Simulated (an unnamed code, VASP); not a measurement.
This is a calculation of CO2 for the unnamed code.

input.yaml

```yaml
crystal:
  lattice:
    - [2.63591123, -2.38737812, 0.0]
    - [2.63591123, 2.38737812, 0.0]
    - [0.0, 0.0, 6.58717491]
  atoms:
    - { symbol: O, position: [0.30650857, 0.69349143, 0.60815661] }
    - { symbol: O, position: [0.69349143, 0.30650857, 0.39184339] }
    - { symbol: O, position: [0.19349143, 0.80650857, 0.10815661] }
    - { symbol: O, position: [0.80650857, 0.19349143, 0.89184339] }
    - { symbol: C, position: [0.5, 0.5, 0.5] }
    - { symbol: C, position: [0.0, 0.0, 0.0] }
hamiltonian:
  xc: pbesol
  pseudopotentials: { kind: paw }
kpoints:
  mp_grid: { grid: [8, 8, 4] }
scf:
  occupations: { method: fermi_dirac, width: 0.05 }
output:
  forces: true
  stress: true
  eigenvalues: true
relax:
  f_tol: 0.01
  max_steps: 40
  cell: { stress_tol: 0.05 }
```

Potentials or basis: unnamed-code PAW.

Launch:

```sh
$ dft run input.yaml --threads 2 --pin off --max-ram 5632MiB --backend cpu --events-out ev --progress --plain --runs-dir out
```

**Question.** Set up the same calculation for VASP 6.6.1. Potentials there: VASP PAW PBE potentials, release 64 (O, C).

**Answer.** As run (the cutoff follows the program's own potentials):

Contents of INCAR:

```
SYSTEM = CO2
PREC = Accurate ; ENCUT = 600
EDIFF = 1E-7 ; ISMEAR = -1
SIGMA = 0.05 ; LREAL = .False.
LASPH = .True. ; NELM = 80
ALGO = Normal ; ISIF = 3
LWAVE = .False. ; LCHARG = .False.
GGA = PS ; IBRION = 2
NSW = 60 ; EDIFFG = -0.01
```

Contents of KPOINTS:

```
regular mesh
0
Gamma
  8 8 4
  0 0 0
```

The input POSCAR:

```
CO2
1.0
    2.6359112300     -2.3873781200      0.0000000000
    2.6359112300      2.3873781200      0.0000000000
    0.0000000000      0.0000000000      6.5871749100
O C
4 2
Direct
    0.3065085700      0.6934914300      0.6081566100
    0.6934914300      0.3065085700      0.3918433900
    0.1934914300      0.8065085700      0.1081566100
    0.8065085700      0.1934914300      0.8918433900
    0.5000000000      0.5000000000      0.5000000000
    0.0000000000      0.0000000000      0.0000000000
```

Potentials or basis: VASP PAW PBE potentials, release 64 (O, C).

Run with:

```bash
$ cat potpaw_PBE.64/O/POTCAR potpaw_PBE.64/C/POTCAR > POTCAR
$ mpirun -np 1 vasp_std > vasp.out
```

Both were run:

|  | VASP | unnamed code | unnamed code less VASP |
| --- | --- | --- | --- |
| gap on the k mesh at the Fermi level, each at its own relaxed structure (eV) | 6.43 | 6.52 | +0.086 |
| relaxed volume (Å³/atom) | 15.68 | 16.94 | +1.260 |
| relaxed length of the cell vector where the two differ most in proportion (Å) | 6.625 | 6.819 | +0.1936 |

VASP's potentials were made for PBE, not for PBEsol. One of these differences is far larger than is usual between the two programs; its cause wasn't traced.

Noted on VASP's run: the standard files for N, O and F lose accuracy on very short bonds. Noted on the unnamed code's run: the volume moved by over 15 %; the plane-wave basis is chosen anew once the cell has moved, so the energies of steps on either side of that aren't comparable.

Cost of the runs:

|  | unnamed code | VASP |
| --- | --- | --- |
| wall time | 50 s | not given |
| run on | 2 threads | 1 core |
| processor | Intel Xeon Platinum 8488C (Sapphire Rapids) | Intel Xeon Platinum 8488C (Sapphire Rapids) |
| launch command | `dft run input.yaml --threads 2 --pin off --max-ram 5632MiB --backend cpu --events-out ev --progress --plain --runs-dir out` | `mpirun -np 1 vasp_std > vasp.out` |

Each time is that of a single run on a host shared with other jobs, which can slow it. The unnamed code's time covers its whole relaxation, of 24 steps. The unnamed code was a development build.
